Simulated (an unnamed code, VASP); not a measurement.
In5O: VASP beside the unnamed code

```
In O
1.0
     6.09063    0.00000    0.00000
    -3.04532    5.27464    0.00000
     0.00000    0.00000    8.36562
In O
5 1
Direct
  0.00000 0.00000 0.75967
  0.00000 0.00000 0.24033
  0.50000 0.00000 0.50000
  0.00000 0.50000 0.50000
  0.50000 0.50000 0.50000
  0.00000 0.00000 0.50000
```

Alike in both runs: functional PBE; k mesh 6 × 6 × 6; occupations gaussian, width 0.1 eV; no spin polarisation.

The unnamed code relaxed the structure, and its values are those at the end. VASP's run is a single point on that final structure, the one shown.

```csv
,VASP,unnamed code
version,VASP 6.6.1,unnamed code
potentials or method,"VASP PAW PBE potentials, release 64 (In_d, O)","scalar-relativistic, plane waves, PAW"
plane-wave cutoff (eV),520,420
valence electrons in the cell,71,71
```

The unnamed code gave:

* gap on the k mesh at the Fermi level (eV): none
* pressure (GPa): 0.0
* rms of the force components (eV/Å): 0.001

Problem. Estimate VASP's values.

Solution. gap on the k mesh at the Fermi level (eV): none; pressure (GPa): 0.0; rms of the force components (eV/Å): 0.010.

A gap of «none» marks a metal or a gap that the smearing closes. With one functional, cell and mesh, what is left measures potentials, basis and numerics. The unnamed code's warnings: xc potential rough in thin density.

How long it took:

- unnamed code: 269 s of wall time on 1 thread of an Intel Xeon at 2.5 GHz (Skylake/Cascade Lake), started by `dft run input.yaml --threads 1 --pin off --max-ram 2560MiB --backend cpu --events-out ev --progress --plain --runs-dir out`.

Each time is that of a single run on a shared host, so it is rough. The unnamed code's time covers its whole relaxation, of 7 steps. The unnamed code was a development build. These times show the scale of the cost.
